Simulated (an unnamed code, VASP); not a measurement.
Two plane-wave programs on Ti4B

File INCAR:

```
ALGO     = Normal         # electronic algorithm
EDIFF    = 1E-6           # SCF threshold, eV
EDIFFG   = -0.04          # ionic threshold
ENCUT    = 600            # plane-wave cutoff, eV
GGA      = PE             # functional
IBRION   = 2              # ionic algorithm
ISIF     = 3              # what is computed and relaxed
ISMEAR   = 0              # smearing method
LASPH    = True           # aspherical terms in the spheres
LCHARG   = False          # write CHGCAR
LREAL    = False          # projectors in reciprocal space
LWAVE    = False          # write WAVECAR
NELM     = 80             # most SCF steps
NSW      = 90             # ionic steps
PREC     = Accurate       # precision mode
SIGMA    = 0.1            # smearing width, eV
```

File KPOINTS:

```
k-points
0
Gamma
  6 6 6
```

Contents of POSCAR:

```
Ti4B
1.0
   -2.5146577700      2.5146577700      2.5146577700
    2.5146577700     -2.5146577700      2.5146577700
    2.5146577700      2.5146577700     -2.5146577700
Ti B
4 1
Direct
    0.6185306400      0.6185306400      0.6185306400
    0.0000000000      0.0000000000      0.3814693600
    0.0000000000      0.3814693600      0.0000000000
    0.3814693600      0.0000000000      0.0000000000
    0.0000000000      0.0000000000      0.0000000000
```

Input for the unnamed code:

```yaml
crystal:
  lattice:
    - [-2.51465777, 2.51465777, 2.51465777]
    - [2.51465777, -2.51465777, 2.51465777]
    - [2.51465777, 2.51465777, -2.51465777]
  atoms:
    - { symbol: Ti, position: [0.61853064, 0.61853064, 0.61853064] }
    - { symbol: Ti, position: [0.0, 0.0, 0.38146936] }
    - { symbol: Ti, position: [0.0, 0.38146936, 0.0] }
    - { symbol: Ti, position: [0.38146936, 0.0, 0.0] }
    - { symbol: B, position: [0.0, 0.0, 0.0] }
basis:
  ecutwfc: 420
kpoints:
  mp_grid: { grid: [6, 6, 6] }
hamiltonian:
  xc: pbe
scf:
  occupations: { method: gaussian, width: 0.1 }
  lower_state_search: "off"
output:
  forces: true
  stress: true
  eigenvalues: true
relax:
  adjacent_minimum: "off"
  f_tol: 0.04
  max_steps: 70
  cell: { stress_tol: 0.4 }
```

Alike in both runs: task relaxation of cell and atoms; functional PBE; k mesh 6 × 6 × 6; occupations gaussian, width 0.1 eV; no spin polarisation.

|  | VASP | unnamed code |
| --- | --- | --- |
| version | VASP 6.6.1 | unnamed code |
| potentials or method | VASP PAW PBE potentials, release 64 (Ti_sv, B) | scalar-relativistic, plane waves, PAW |
| plane-wave cutoff (eV) | 600 | 420 |
| valence electrons in the cell | 51 | 51 |

The unnamed code gave:

```
gap on the k mesh at the Fermi level, each at its own relaxed structure (eV)  : none
relaxed volume (Å³/atom)                                                      : 15.76
relaxed length of the cell vector where the two differ most in proportion (Å) : 4.678
```

What did VASP give for the same quantities?

gap on the k mesh at the Fermi level, each at its own relaxed structure (eV): none; relaxed volume (Å³/atom): 15.79; relaxed length of the cell vector where the two differ most in proportion (Å): 4.681.

A gap of «none» marks a metal or a gap that the smearing closes.

Noted on VASP's run: the volume moved by over 15 %.

How long it took:

- unnamed code: 29 s of wall time on 1 thread of an Intel Xeon at 2.7 GHz, started by `dft run input.yaml --threads 1 --pin off --max-ram 2560MiB --backend cpu --events-out ev --progress --plain --runs-dir out`.

Each run was timed once on a host shared with other jobs, which can slow it. The unnamed code's time covers its whole relaxation, of 7 steps. The unnamed code was a development build.
